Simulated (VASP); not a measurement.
Here is a VASP 6.6.1 calculation.

File INCAR:

```
SYSTEM = BP
PREC     = Accurate       ! precision mode
ENCUT    = 420            ! plane-wave cutoff, eV
EDIFF    = 1E-6           ! SCF threshold, eV
ISMEAR   = 0              ! smearing method
SIGMA    = 0.04           ! smearing width, eV
LREAL    = .False.        ! projectors in reciprocal space
LASPH    = .True.         ! aspherical terms in the spheres
NELM     = 120            ! most SCF steps
ALGO     = Normal         ! electronic algorithm
ISIF     = 2              ! what is computed and relaxed
LWAVE    = .False.        ! write WAVECAR
LCHARG   = .False.        ! write CHGCAR
LDIPOL   = .True.       
IDIPOL   = 3            
DIPOL    = 0.5 0.5 0.658
GGA      = PS             ! functional
NBANDS   = 11             ! bands
GGA_COMPAT= .False.      
NELMDL   = -8
```

Contents of KPOINTS:

```
regular mesh
0
Gamma
  12 12 1
  0 0 0
```

Contents of POSCAR:

```
BP
1.0
    3.2175800203      0.0000000000      0.0000000000
   -1.6087900101      2.7865060363      0.0000000000
    0.0000000000      0.0000000000     21.4000000000
B P
1 1
Direct
    0.3333333333      0.6666666667      0.6585048832
    0.0000000000      0.0000000000      0.6581721378
```

Potentials or basis: VASP PAW PBE potentials, release 64 (B, P).

Run with:

```console
$ cat potpaw_PBE.64/B/POTCAR potpaw_PBE.64/P/POTCAR > POTCAR
$ mpirun -np 1 vasp_std > vasp.out
```

Problem. Estimate the largest force.

Solution. 0.020 eV/Å.

Problem. What does it give for the band gap on the k mesh?

Solution. 0.89 eV.

Forces in eV/Å, atoms in the order of the input:
```
B    0.000  0.000 -0.020
P    0.000  0.000  0.020
```

Caveat: the PAW data sets were made with another functional, which shifts forces and pressure a little.

Time and hardware: the PBEsol single point behind this (2 atoms in its input) took 39 s (wall time) on one MPI rank of Intel Xeon Platinum 8259CL (Skylake/Cascade Lake). The host was shared with other jobs.
